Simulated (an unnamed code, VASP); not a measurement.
Two plane-wave programs on Sc3As

```
Sc As
1.0
    -2.86720    2.86720    2.86720
     2.86720   -2.86720    2.86720
     2.86720    2.86720   -2.86720
Sc As
3 1
Direct
  0.00000 0.50000 0.50000
  0.50000 0.00000 0.50000
  0.50000 0.50000 0.00000
  0.00000 0.00000 0.00000
```

Change from the starting cell: species swapped into the Sb3Au type (Im-3m, No. 229).

Alike in both runs: functional PBE; k mesh 12 × 12 × 12; occupations gaussian, width 0.1 eV; no spin polarisation.

The unnamed code relaxed the structure, and its values are those at the end. VASP's run is a single point on that final structure, the one shown.

```csv
,VASP,unnamed code
version,VASP 6.6.1,unnamed code
potentials or method,"VASP PAW PBE potentials, release 64 (Sc_sv, As)","scalar-relativistic, plane waves, PAW"
plane-wave cutoff (eV),520,420
valence electrons in the cell,38,48
```

|  | VASP | unnamed code | unnamed code less VASP |
| --- | --- | --- | --- |
| gap on the k mesh at the Fermi level (eV) | none | none | - |
| pressure (GPa) | 0.1 | 0.0 | -0.09 |

A gap of «none» marks a metal or a gap that the smearing closes. VASP's potentials hold 38 valence electrons a cell and the unnamed code's 48, so a difference there can come from the potentials and not from the codes.

Run times:

|  | unnamed code | VASP |
| --- | --- | --- |
| wall time | 13 s | not given |
| run on | 1 thread | 1 core |
| processor | Intel Xeon 6975P-C (Granite Rapids) | virtual AMD Turin |
| launch command | `dft run input.yaml --threads 1 --pin off --max-ram 2560MiB --backend cpu --events-out ev --progress --plain --runs-dir out` | `mpirun -np 1 vasp_std > vasp.out` |

Each run was timed once on a host shared with other jobs, which can slow it. The unnamed code's time covers its whole relaxation, of 2 steps. The unnamed code was a development build.
